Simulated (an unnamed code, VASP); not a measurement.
InP: VASP beside the unnamed code

INCAR

```
  PREC = Accurate
  ENCUT = 520
  EDIFF = 1E-6
  ISMEAR = 0
  SIGMA = 0.1
  LREAL = F
  LASPH = T
  NELM = 100
  ALGO = Normal
  ISIF = 2
  LWAVE = F
  LCHARG = F
  LDIPOL = T
  IDIPOL = 3
  DIPOL = 0.5 0.5 0.500
  GGA = PE
  NBANDS = 66
```

The input KPOINTS:

```
regular mesh
0
Gamma
  9 6 1
```

File POSCAR:

```
InP
1.0
    3.9175984287      0.0000000000      0.0000000000
    0.0000000000      5.5403208297      0.0000000000
    0.0000000000      0.0000000000     31.7939960717
In P
6 6
Direct
    0.5000000000      0.5000000000      0.3459772712
    0.0000000000      0.0000000000      0.4075863627
    0.5000000000      0.5000000000      0.4691954542
    0.0000000000      0.0000000000      0.5308045458
    0.5000000000      0.5000000000      0.5924136373
    0.0000000000      0.0000000000      0.6540227288
    0.5000000000      0.0000000000      0.3459772712
    0.0000000000      0.5000000000      0.4075863627
    0.5000000000      0.0000000000      0.4691954542
    0.0000000000      0.5000000000      0.5308045458
    0.5000000000      0.0000000000      0.5924136373
    0.0000000000      0.5000000000      0.6540227288
```

Input for the unnamed code:

```yaml
crystal:
  lattice:
    - [3.9175984287, 0.0, 0.0]
    - [0.0, 5.5403208297, 0.0]
    - [0.0, 0.0, 31.7939960717]
  atoms:
    - { symbol: In, position: [0.5, 0.5, 0.3459772712] }
    - { symbol: P, position: [0.5, 0.0, 0.3459772712] }
    - { symbol: In, position: [0.0, 0.0, 0.4075863627] }
    - { symbol: P, position: [0.0, 0.5, 0.4075863627] }
    - { symbol: In, position: [0.5, 0.5, 0.4691954542] }
    - { symbol: P, position: [0.5, 0.0, 0.4691954542] }
    - { symbol: In, position: [0.0, 0.0, 0.5308045458] }
    - { symbol: P, position: [0.0, 0.5, 0.5308045458] }
    - { symbol: In, position: [0.5, 0.5, 0.5924136373] }
    - { symbol: P, position: [0.5, 0.0, 0.5924136373] }
    - { symbol: In, position: [0.0, 0.0, 0.6540227288] }
    - { symbol: P, position: [0.0, 0.5, 0.6540227288] }
basis:
  ecutwfc: 420
kpoints:
  mp_grid: { grid: [9, 6, 1] }
hamiltonian:
  xc: pbe
scf:
  occupations: { method: gaussian, width: 0.1 }
output:
  forces: true
  stress: true
  eigenvalues: true
  write_density: true
  write_potential: true
  elf: true
  volumetric_format: npy
efield:
  axis: 3
  dipole_correction: true
  ramp_width: 0.04
```

Alike in both runs: task single point; functional PBE; k mesh 9 × 6 × 1; occupations gaussian, width 0.1 eV; no spin polarisation.

```csv
,VASP,unnamed code
version,VASP 6.6.1,unnamed code
potentials or method,"VASP PAW PBE potentials, release 64 (In_d, P)","scalar-relativistic, plane waves, PAW"
plane-wave cutoff (eV),520,420
valence electrons in the cell,108,108
```

```tsv
	VASP	unnamed code	unnamed code less VASP
gap on the k mesh at the Fermi level (eV)	none	none	-
rms of the force components (eV/Å)	0.219	0.220	+0.0010
```

A gap of «none» marks a metal or a gap that the smearing closes.

How long it took:

- unnamed code: 192 s of wall time on 1 thread of an Intel Xeon at 2.7 GHz, started by `dft run input.yaml --threads 1 --pin off --max-ram 2560MiB --backend cpu --events-out ev --progress --plain --runs-dir out`.

Each time is that of a single run on a shared host, so it is rough. A time includes anything else that the run computed. The unnamed code was a development build. These times show the scale of the cost.
